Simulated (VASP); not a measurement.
Set up this calculation in VASP 6.6.1, as the native input.

```
Task                   : relaxation of cell and atoms
Functional             : PBE
Potentials or basis    : VASP PAW PBE potentials, release 64 (Tm_3, Sb, Cl), 4f in core
Cutoff                 : 500 eV
k mesh                 : 8 × 8 × 6
Occupations            : gaussian, width 0.1 eV
Spin                   : no spin polarisation
Dipole correction      : no
Further INCAR settings : ALGO = Normal; EDIFF = 1e-07; IBRION = 2; EDIFFG = -0.01; NSW = 100; ISIF = 3
```

The structure of TmSb2Cl2 lies in POSCAR:

```
TmSb2Cl2
1.0
    4.3847853695      0.0000000000      0.0000000000
    0.0000000000      4.3847853695      0.0000000000
    0.0000000000      0.0000000000      6.9847494422
Tm Sb Cl
1 2 2
Direct
    0.0000000000      0.0000000000      0.0000000000
    0.5000000000      0.5000000000      0.2066784483
    0.5000000000      0.5000000000      0.7933215517
    0.0000000000      0.5000000000      0.5000000000
    0.5000000000      0.0000000000      0.5000000000
```

The cell was generated, and may not be a known phase.

The input as run:

INCAR

```
SYSTEM = TmSb2Cl2
ALGO     = Normal         ! electronic algorithm
EDIFF    = 1E-7           ! SCF threshold, eV
EDIFFG   = -0.01          ! ionic threshold
ENCUT    = 500            ! plane-wave cutoff, eV
GGA      = PE             ! functional
GGA_COMPAT= .False.      
IBRION   = 2              ! ionic algorithm
ISIF     = 3              ! what is computed and relaxed
ISMEAR   = 0              ! smearing method
LASPH    = .True.         ! aspherical terms in the spheres
LCHARG   = .False.        ! write CHGCAR
LMAXMIX  = 6              ! l up to which the mixer works
LREAL    = .False.        ! projectors in reciprocal space
LWAVE    = .False.        ! write WAVECAR
NELM     = 200            ! most SCF steps
NELMIN   = 4            
NSW      = 100            ! ionic steps
PREC     = Accurate       ! precision mode
SIGMA    = 0.1            ! smearing width, eV
```

KPOINTS

```
k-points
0
Gamma
  8 8 6
  0 0 0
```

Potentials or basis: VASP PAW PBE potentials, release 64 (Tm_3, Sb, Cl), 4f in core.

Command:

```console
$ cat potpaw_PBE.64/Tm_3/POTCAR potpaw_PBE.64/Sb/POTCAR potpaw_PBE.64/Cl/POTCAR > POTCAR
$ mpirun -np 1 vasp_std > vasp.out
```

It gave:

```yaml
Relaxed_volume: 26.90 Å³/atom
Relaxed_cell: a = 4.381 Å, b = 4.381 Å, c = 7.005 Å, α = 90.00°, β = 90.00°, γ = 90.00°
Space_group_after_relaxing_to_0.1_Å: P4/mmm (No. 123)
Energy_gained_by_relaxing: 0.1 meV/atom
Ionic_steps: 4
Pressure_after_relaxing: 0.0 GPa
Largest_force_after_relaxing: 0.003 eV/Å
Band_gap_on_the_k_mesh: zero (an odd number of electrons rules out a gap without spin polarisation)
```

Caveat: spin-orbit coupling is left out, which moves the levels of the heavy elements; the 4f electrons are frozen in the core, so they carry no moment and show no levels; an odd number of electrons without spin polarisation forces a metal; a magnetic or distorted state may lie lower; the run has no spin polarisation.

Wall time 2.9 min on 1 thread of Intel(R) Xeon(R) 6975P-C (Granite Rapids) (shared host), peak memory 0.35 GiB.
